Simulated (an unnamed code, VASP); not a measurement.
# Two plane-wave programs on Pt

File INCAR:

```
SYSTEM = Pt
PREC = Accurate
ENCUT = 520
EDIFF = 1E-6
ISMEAR = 0
SIGMA = 0.15
LREAL = .False.
LASPH = .True.
NELM = 80
ALGO = Fast
ISIF = 2
LWAVE = .False.
LCHARG = .False.
GGA = PS
NBANDS = 11
```

File KPOINTS:

```
regular mesh
0
Gamma
  22 22 22
  0 0 0
```

POSCAR

```
Pt
1.0
   -1.5644172500      1.5644172500      1.5842200000
    1.5644172500     -1.5644172500      1.5842200000
    1.6040227500      1.6040227500     -1.5842200000
Pt
1
Direct
    0.0000000000      0.0000000000      0.0000000000
```

Input for the unnamed code:

```yaml
crystal:
  lattice:
    - [-1.56441725, 1.56441725, 1.58422]
    - [1.56441725, -1.56441725, 1.58422]
    - [1.60402275, 1.60402275, -1.58422]
  atoms:
    - { symbol: Pt, position: [0.0, 0.0, 0.0] }
basis:
  ecutwfc: 420
kpoints:
  mp_grid: { grid: [22, 22, 22] }
hamiltonian:
  xc: pbesol
scf:
  occupations: { method: gaussian, width: 0.15 }
output:
  forces: true
  stress: true
  eigenvalues: true
```

Change from the starting cell: strain +0.0250 x Voigt [0, 0, 0, 0, 0, 1], atoms carried along.

Alike in both runs: task single point; functional PBEsol; k mesh 22 × 22 × 22; occupations gaussian, width 0.15 eV; no spin polarisation.

```csv
,VASP,unnamed code
version,VASP 6.6.1,unnamed code
potentials or method,"VASP PAW PBE potentials, release 64 (Pt)","scalar-relativistic, plane waves, PAW"
plane-wave cutoff (eV),520,420
valence electrons in the cell,10,18
```

|  | VASP | unnamed code | unnamed code less VASP |
| --- | --- | --- | --- |
| gap on the k mesh at the Fermi level (eV) | none | none | - |
| pressure (GPa) | -11.1 | -10.7 | +0.36 |
| traceless stress, the component that is largest in VASP (GPa) | -3.58 | -3.61 | -0.023 |

VASP's potentials were made for PBE, not for PBEsol. A gap of «none» marks a metal or a gap that the smearing closes. VASP's potentials hold 10 valence electrons a cell and the unnamed code's 18, so a difference there can come from the potentials and not from the codes.

Spin-orbit coupling is off throughout.

Run times:

- unnamed code: 18 s of wall time on 1 thread of an Intel Xeon Platinum 8259CL (Skylake/Cascade Lake), started by `dft run input.yaml --threads 1 --pin off --max-ram 2560MiB --backend cpu --events-out ev --progress --plain --runs-dir out`.

Each time is that of a single run on a host shared with other jobs, which can slow it. A time includes anything else that the run computed. The unnamed code was a development build. These times show the scale of the cost.
